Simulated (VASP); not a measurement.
# SnSe: vibrations by perturbation theory with LDA

SnSe:

```
Sn Se
1.0
     0.00000    2.90256    2.90256
     2.90256    0.00000    2.90256
     2.90256    2.90256    0.00000
Sn Se
1 1
Cartesian
  0.0000 0.0000 0.0000
  2.9026 2.9026 2.9026
```

| Item | Value |
| --- | --- |
| Program | VASP 6.6.1 |
| Task | vibrations by perturbation theory |
| Functional | LDA |
| Potentials or basis | VASP PAW LDA potentials, release 64 (Sn_d, Se) |
| Cutoff | 500 eV |
| k mesh | 8 × 8 × 8 |
| Occupations | gaussian, width 0.01 eV |
| Spin | no spin polarisation |
| Dipole correction | no |
| Further INCAR settings | ALGO = Normal; EDIFF = 1e-08; IBRION = 8; NSW = 1 |

* Electronic dielectric tensor (diagonal): 32.79
* Born charges (mean of the diagonal): Sn +6.06; Se -6.06 e
* Highest phonon frequency at Γ, LO-TO splitting left out: 75 cm⁻¹

Phonon frequencies in cm⁻¹ (negative: imaginary):
```csv
q point,frequencies
"(0.000, 0.000, 0.000)",0 0 0 75 75 75
```

Electronic dielectric tensor:
```
32.79  0.00  0.00
 0.00 32.79  0.00
 0.00  0.00 32.79
```

Born effective charge tensors (e):
atom 1, Sn
```
6.06 0.00 0.00
0.00 6.06 0.00
0.00 0.00 6.06
```
atom 2, Se
```
-6.06  0.00  0.00
 0.00 -6.06  0.00
 0.00  0.00 -6.06
```

Run time: 12 min on 1 thread of Intel Xeon 8481C, on a shared host, peak memory 0.25 GiB.

Caveat: the cell stands under pressure or tension, which shifts response properties.
